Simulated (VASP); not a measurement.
# WSe2 in VASP: single point with PBEsol+D4

Aim: the single point of WSe2 with PBEsol+D4.

Program: VASP 6.6.1. These are calculated values, not measurements. Logs are shortened: lines on timing, memory, paths and dates and some standing lists are left out, and cuts for length are marked.

### Step 1. The cell of the first run

The cell holds a slab with vacuum, 9 atoms: a = 5.629 Å, b = 5.629 Å, c = 32.945 Å, α = 90.00°, β = 90.00°, γ = 120.00°.

### Step 2. Single point, PBEsol+D4

Input file INCAR:

```
SYSTEM = WSe2
PREC     = Accurate       ! precision mode
ENCUT    = 400            ! plane-wave cutoff, eV
EDIFF    = 1E-6           ! SCF threshold, eV
ISMEAR   = 0              ! smearing method
SIGMA    = 0.04           ! smearing width, eV
LREAL    = .FALSE.        ! projectors in reciprocal space
LASPH    = .TRUE.         ! aspherical terms in the spheres
NELM     = 120            ! most SCF steps
ALGO     = Normal         ! electronic algorithm
ISIF     = 2              ! what is computed and relaxed
LWAVE    = .FALSE.        ! write WAVECAR
LCHARG   = .FALSE.        ! write CHGCAR
LDIPOL   = .TRUE.       
IDIPOL   = 3            
DIPOL    = 0.5 0.5 0.620
GGA      = PS             ! functional
IVDW     = 13             ! dispersion correction
NBANDS   = 49             ! bands
GGA_COMPAT= .FALSE.      
NELMDL   = -8
```

Input file KPOINTS:

```
Automatic mesh
0
G
  9 9 1
  0 0 0
```

Input file POSCAR:

```
WSe2
1.0
    0.0000000284      5.6290159447      0.0000000000
   -4.8748708206     -2.8145079477      0.0000000000
    0.0000000000      0.0000000000     32.9450862074
Se W
6 3
Direct
    0.8333333333      0.1666666667      0.5690646979
    0.5000000000      0.5000000000      0.5690593175
    0.1666666667      0.8333333333      0.5693742326
    0.8333333333      0.1666666667      0.6712026578
    0.5000000000      0.5000000000      0.6712072853
    0.1666666667      0.8333333333      0.6710995855
    0.1666901934      0.4994489467      0.6202023717
    0.8327587533      0.8333098066      0.6202023717
    0.5005510533      0.1672412467      0.6202023717
```

Potentials or basis: VASP PAW PBE potentials, release 64 (Se, W_sv).

The run is started by

```bash
$ cat potpaw_PBE.64/Se/POTCAR potpaw_PBE.64/W_sv/POTCAR > POTCAR
$ mpirun -np 1 vasp_std > vasp.out
```

OUTCAR:

```text
SYSTEM = WSe2
   PREC = Accurate
   ENCUT = 400
   EDIFF = 1E-6
   ISMEAR = 0
   LREAL = .FALSE.
   LASPH = .TRUE.
   NELM = 120
   ISIF = 2
   GGA = PS
   IVDW = 13
   NELMDL = -8

 ion  position               nearest neighbor table
   1  0.833  0.167  0.569-   9 2.52   7 2.52   8 2.52
   2  0.500  0.500  0.569-   9 2.52   7 2.52   8 2.52
   3  0.167  0.833  0.569-   7 2.52   9 2.52   8 2.52
   4  0.833  0.167  0.671-   9 2.52   7 2.52   8 2.52
   5  0.500  0.500  0.671-   9 2.52   7 2.52   8 2.52
   6  0.167  0.833  0.671-   7 2.52   9 2.52   8 2.52
   7  0.167  0.499  0.620-   3 2.52   5 2.52   4 2.52   6 2.52   2 2.52   1 2.52   9 3.25   8 3.25
                             8 3.25   9 3.25   8 3.26   9 3.26
   8  0.833  0.833  0.620-   3 2.52   5 2.52   4 2.52   6 2.52   2 2.52   1 2.52   9 3.25   7 3.25
                             9 3.25   7 3.25   7 3.26   9 3.26
   9  0.501  0.167  0.620-   3 2.52   5 2.52   4 2.52   6 2.52   2 2.52   1 2.52   7 3.25   8 3.25
                             8 3.25   7 3.25   7 3.26   8 3.26

  LATTYP: Found a hexagonal cell.
 ALAT       =     5.6290159447
 C/A-ratio  =     5.8527256862

  Lattice vectors:

 A1 = (   0.0000000284,   5.6290159447,   0.0000000000)
 A2 = (  -4.8748708206,  -2.8145079477,   0.0000000000)
 A3 = (   0.0000000000,   0.0000000000,  32.9450862074)

Analysis of symmetry for initial positions (statically):
=====================================================================
 Subroutine PRICEL returns:
 Original cell was already a primitive cell.

 Routine SETGRP: Setting up the symmetry group for a
 hexagonal supercell.

 Subroutine GETGRP returns: Found  3 space group operations
 (whereof  1 operations were pure point group operations)
 out of a pool of 24 trial point group operations.

The static configuration has the point symmetry C_1 .
 The point group associated with its full space group is C_3 .

Analysis of symmetry for dynamics (positions and initial velocities):
=====================================================================
 Subroutine PRICEL returns:
 Original cell was already a primitive cell.

 Routine SETGRP: Setting up the symmetry group for a
 hexagonal supercell.

 Subroutine GETGRP returns: Found  3 space group operations
 (whereof  1 operations were pure point group operations)
 out of a pool of 24 trial point group operations.

The dynamic configuration has the point symmetry C_1 .
 The point group associated with its full space group is C_3 .

 Subroutine INISYM returns: Found  3 space group operations
 (whereof  1 operations are pure point group operations),
 and found     1 'primitive' translations

----------------------------------------------------------------------------------------

                                     Primitive cell

  volume of cell :     904.0371

  direct lattice vectors                    reciprocal lattice vectors
     0.000000028  5.629015945  0.000000000    -0.102566820  0.177650945  0.000000000
    -4.874870821 -2.814507948  0.000000000    -0.205133641  0.000000001  0.000000000
     0.000000000  0.000000000 32.945086207     0.000000000  0.000000000  0.030353540

  length of vectors
     5.629015945  5.629015945 32.945086207     0.205133641  0.205133641  0.030353540

  position of ions in fractional coordinates (direct lattice)
     0.833333333  0.166666667  0.569064698
     0.500000000  0.500000000  0.569059317
     0.166666667  0.833333333  0.569374233
     0.833333333  0.166666667  0.671202658
     0.500000000  0.500000000  0.671207285
     0.166666667  0.833333333  0.671099586
     0.166690193  0.499448947  0.620202372
     0.832758753  0.833309807  0.620202372
     0.500551053  0.167241247  0.620202372

  ion indices of the primitive-cell ions
   primitive index   ion index
                 1           1
                 2           2
                 3           3
                 4           4
                 5           5
                 6           6
                 7           7
                 8           8
                 9           9

----------------------------------------------------------------------------------------

 KPOINTS: Automatic mesh

Automatic generation of k-mesh.
 Grid dimensions read from file:
 generate k-points for:    9    9    1

 Generating k-lattice:

  Cartesian coordinates                     Fractional coordinates (reciprocal lattice)
    -0.011396313  0.019738994  0.000000000     0.111111111  0.000000000  0.000000000
    -0.022792627  0.000000000  0.000000000     0.000000000  0.111111111  0.000000000
     0.000000000  0.000000000  0.030353540     0.000000000  0.000000000  1.000000000

  Length of vectors
     0.022792627  0.022792627  0.030353540

  Shift w.r.t. Gamma in fractional coordinates (k-lattice)
     0.000000000  0.000000000  0.000000000

 Subroutine IBZKPT returns following result:
 ===========================================

 Found     15 irreducible k-points:

 Following reciprocal coordinates:
            Coordinates               Weight
  0.000000  0.000000  0.000000      1.000000
  0.111111  0.000000  0.000000      6.000000
  0.222222  0.000000  0.000000      6.000000
  0.333333  0.000000  0.000000      6.000000
  0.444444  0.000000  0.000000      6.000000
  0.111111  0.111111  0.000000      6.000000
  0.222222  0.111111  0.000000      6.000000
 -0.222222  0.333333  0.000000      6.000000
  0.333333  0.111111  0.000000      6.000000
 -0.333333  0.444444  0.000000      6.000000
  0.444444  0.111111  0.000000      6.000000
  0.222222  0.222222  0.000000      6.000000
  0.333333  0.222222  0.000000      6.000000
 -0.333333 -0.444444  0.000000      6.000000
  0.333333  0.333333  0.000000      2.000000
   k-points           NKPTS =     15   k-points in BZ     NKDIM =     15   number of bands    NBANDS=     49
   number of dos      NEDOS =    301   number of ions     NIONS =      9
   total plane-waves  NPLWV = 345600
   dimension x,y,z NGX =    40 NGY =   40 NGZ =  216
   dimension x,y,z NGXF=    80 NGYF=   80 NGZF=  432
   ions per type =               6   3
   NGX,Y,Z   is equivalent  to a cutoff of  11.81, 11.81, 10.90 a.u.
   NGXF,Y,Z  is equivalent  to a cutoff of  23.63, 23.63, 21.80 a.u.
 SYSTEM =  WSe2
   PREC   = accura    normal or accurate (medium, high low for compatibility)
   ISTART =      0    job   : 0-new  1-cont  2-samecut
   ICHARG =      2    charge: 1-file 2-atom 10-const
   ISPIN  =      1    spin polarized calculation?
   LNONCOLLINEAR =      F non collinear calculations
   LSORBIT =      F    spin-orbit coupling
   LASPH  =      T    aspherical Exc in radial PAW
   ENCUT  =  400.0 eV  29.40 Ry    5.42 a.u.   9.18  9.18 53.73*2*pi/ulx,y,z
   NELM   =    120;   NELMIN=  2; NELMDL= -8     # of ELM steps
   EDIFF  = 0.1E-05   stopping-criterion for ELM
   LREAL  =      F    real-space projection
   EDIFFG = 0.1E-04   stopping-criterion for IOM
   NSW    =      0    number of steps for IOM
   IBRION =     -1    ionic relax: 0-MD 1-quasi-New 2-CG
   NFREE  =      0    steps in history (QN), initial steepest desc. (CG)
   ISIF   =      2    stress and relaxation
   ISYM   =      2    0-nonsym 1-usesym 2-fastsym
   POTIM  = 0.5000    time-step for ionic-motion
   TEBEG  =    0.0;   TEEND  =   0.0 temperature during run
   PSTRESS=    0.0 pullay stress
   NELECT =      78.0000    total number of electrons
   NUPDOWN=      -1.0000    fix difference up-down
   EMIN   =  10.00;   EMAX   =-10.00  energy-range for DOS
   EFERMI =   0.00;   METHOD = LEGACY
   ISMEAR =     0;   SIGMA  =   0.04  broadening in eV -4-tet -1-fermi 0-gaus
   EFERMI_NEDOS =   21; number of points for ismear=-14 and -15
   IALGO  =     38    algorithm
   IMIX   =      4    mixing-type and parameters
     AMIX     =   0.40;   BMIX     =  1.00
     AMIX_MAG =   1.60;   BMIX_MAG =  1.00
  volume/ion in A,a.u.               =     100.45       677.86
  Fermi-wavevector in a.u.,A,eV,Ry     =   0.723399  1.367025  7.120003  0.523305
  Thomas-Fermi vector in A             =   1.813605
   LORBIT       =      0    0 simple, 1 ext, 2 COOP (PROOUT), +10 PAW based schemes
   GGA     = PS    functional components
   LHFCALC =     F    Hartree Fock is set to
   AEXX    =    0.0000 exact exchange contribution
   IVDW    =    13    specifies the selected vdW correction
   LEPSILON=     F    determine dielectric tensor
   LRPA    =     F    only Hartree local field effects (RPA)
 non-spin polarized calculation
 Gauss-broadening in eV      SIGMA  =   0.04
  energy-cutoff  :      400.00
  volume of cell :      904.04
 maximum number of plane-waves:     16480
 NGX is ok and might be reduce to    40
   NGX = 19   NGY = 19   NGZ =107

 dipolmoment           0.000000      0.000000     -0.000090 electrons x Angstroem

 number of electron      77.9999994 magnetization

 dipolmoment           0.000000      0.000000      0.000317 electrons x Angstroem

 Free energy of the ion-electron system (eV)
  ---------------------------------------------------
  ext. energy  EPLUGINS =         0.00000000
  ---------------------------------------------------
  free energy    TOTEN  =       -69.68893275 eV

  energy without entropy =      -69.68893275  energy(sigma->0) =      -69.68893275

 E-fermi :  -2.5684     XC(G=0):  -2.4888

 val. band max:       -2.9087968185   @ k =   0.0000   0.0000   0.0000
 cond. band min:      -1.2505266892   @ k =   0.4444   0.0000   0.0000
 fundamental gap:      1.6582701293
 Fermi energy:        -2.5683774122

 k-point     1 :       0.0000    0.0000    0.0000
  band No.  band energies     occupation
      1     -76.8320      2.00000
      2     -76.8179      2.00000
      3     -76.8179      2.00000
      4     -41.1408      2.00000
      5     -41.1376      2.00000
      6     -41.1123      2.00000
[... 41 lines left out ...]
     48       0.7286      0.00000
     49       0.7658      0.00000

 k-point     2 :       0.1111    0.0000    0.0000
  band No.  band energies     occupation
      1     -76.8315      2.00000
      2     -76.8182      2.00000
      3     -76.8182      2.00000
      4     -41.1573      2.00000
      5     -41.1524      2.00000
      6     -41.1102      2.00000
[... 41 lines left out ...]
     48       0.5453      0.00000
     49       0.6123      0.00000

 k-point     3 :       0.2222    0.0000    0.0000
  band No.  band energies     occupation
      1     -76.8301      2.00000
      2     -76.8192      2.00000
      3     -76.8186      2.00000
      4     -41.1796      2.00000
      5     -41.1584      2.00000
      6     -41.1042      2.00000
[... 41 lines left out ...]
     48       0.3656      0.00000
     49       0.6333      0.00000

 k-point     4 :       0.3333    0.0000    0.0000
  band No.  band energies     occupation
      1     -76.8279      2.00000
      2     -76.8208      2.00000
      3     -76.8191      2.00000
      4     -41.1962      2.00000
      5     -41.1458      2.00000
      6     -41.0954      2.00000
[... 509 lines left out ...]
     48       0.6545      0.00000
     49       1.3403      0.00000

 k-point    14 :      -0.3333   -0.4444    0.0000
  band No.  band energies     occupation
      1     -76.8246      2.00000
      2     -76.8224      2.00000
      3     -76.8209      2.00000
      4     -41.1749      2.00000
      5     -41.1401      2.00000
      6     -41.0981      2.00000
[... 41 lines left out ...]
     48       0.6545      0.00000
     49       1.3421      0.00000

 k-point    15 :       0.3333    0.3333    0.0000
  band No.  band energies     occupation
      1     -76.8227      2.00000
      2     -76.8227      2.00000
      3     -76.8225      2.00000
      4     -41.1413      2.00000
      5     -41.1412      2.00000
      6     -41.1396      2.00000
[... 41 lines left out ...]
     48       0.4145      0.00000
     49       1.4845      0.00000

------------------------ aborting loop because EDIFF is reached ----------------------------------------

 vacuum level on the upper side and lower side of the slab       (xc-potential included)        -0.064        -0.067

  DFT-D4 for vdW energy calculation

  Edisp (eV):   -1.74975

  FORCE on cell =-STRESS in cart. coord.  units (eV):
  Direction    XX          YY          ZZ          XY          YZ          ZX
  --------------------------------------------------------------------------------------
  -------------------------------------------------------------------------------------
  Total       0.23250     0.23250     0.15487    -0.00000    -0.00000     0.00000
  in kB       0.41205     0.41205     0.27447    -0.00000    -0.00000     0.00000
  external pressure =        0.37 kB  Pullay stress =        0.00 kB

 VOLUME and BASIS-vectors are now :
 -----------------------------------------------------------------------------
  energy-cutoff  :      400.00
  volume of cell :      904.04
      direct lattice vectors                 reciprocal lattice vectors
     0.000000028  5.629015945  0.000000000    -0.102566820  0.177650945  0.000000000
    -4.874870821 -2.814507948  0.000000000    -0.205133641  0.000000001  0.000000000
     0.000000000  0.000000000 32.945086207     0.000000000  0.000000000  0.030353540

 POSITION                                       TOTAL-FORCE (eV/Angst)
 -----------------------------------------------------------------------------------
     -0.81248      4.22176     18.74789         0.000000     -0.000000      0.024628
     -2.43744      1.40725     18.74771         0.000000     -0.000000      0.025080
     -4.06239     -1.40725     18.75808         0.000000     -0.000000     -0.065264
     -0.81248      4.22176     22.11283         0.000000     -0.000000      0.038360
     -2.43744      1.40725     22.11298         0.000000     -0.000000      0.038406
     -4.06239     -1.40725     22.10943         0.000000     -0.000000      0.041628
     -2.43475     -0.46740     20.43262        -0.002510     -0.002666     -0.034280
     -4.06228      2.34226     20.43262        -0.001054      0.003507     -0.034280
     -0.81528      2.34691     20.43262         0.003564     -0.000840     -0.034280
 -----------------------------------------------------------------------------------
    total drift:                               -0.000004      0.000002     -0.000454

  FREE ENERGIE OF THE ION-ELECTRON SYSTEM (eV)
  ---------------------------------------------------
  free  energy   TOTEN  =       -71.4386877471 eV

  energy  without entropy=      -71.4386877471  energy(sigma->0) =      -71.43868775

 vacuum level on the upper side and lower side of the slab         2.184         2.181
```

Run time: 15 min. Hardware: 1 thread of Intel Xeon Platinum 8375C at 2.90GHz (Ice Lake), shared host; peak memory 0.92 GiB.

What came out:

* Free energy: -71.4387 eV
* Largest force: 0.065 eV/Å
* Band gap on the k mesh: 1.66 eV
* Dispersion energy per atom: -0.194 eV

Forces on the atoms (eV/Å):
```
Se   0.000  0.000  0.025
Se   0.000  0.000  0.025
Se   0.000  0.000 -0.065
Se   0.000  0.000  0.038
Se   0.000  0.000  0.038
Se   0.000  0.000  0.042
W   -0.003 -0.003 -0.034
W   -0.001  0.004 -0.034
W    0.004 -0.001 -0.034
```

Levels at points of the mesh, in eV from the valence-band top:
```tsv
k point	band 35	band 36	band 37	band 38	band 39	band 40	band 41	band 42	band 43	band 44
(0.00, 0.00, 0.00)	-1.12	-1.12	-0.49	0.00	0.00	1.78	1.78	2.76	2.76	3.12
```

Caveat: the PAW data sets were made with another functional, which shifts forces and pressure a little; spin-orbit coupling is left out, which moves the levels of the heavy elements.
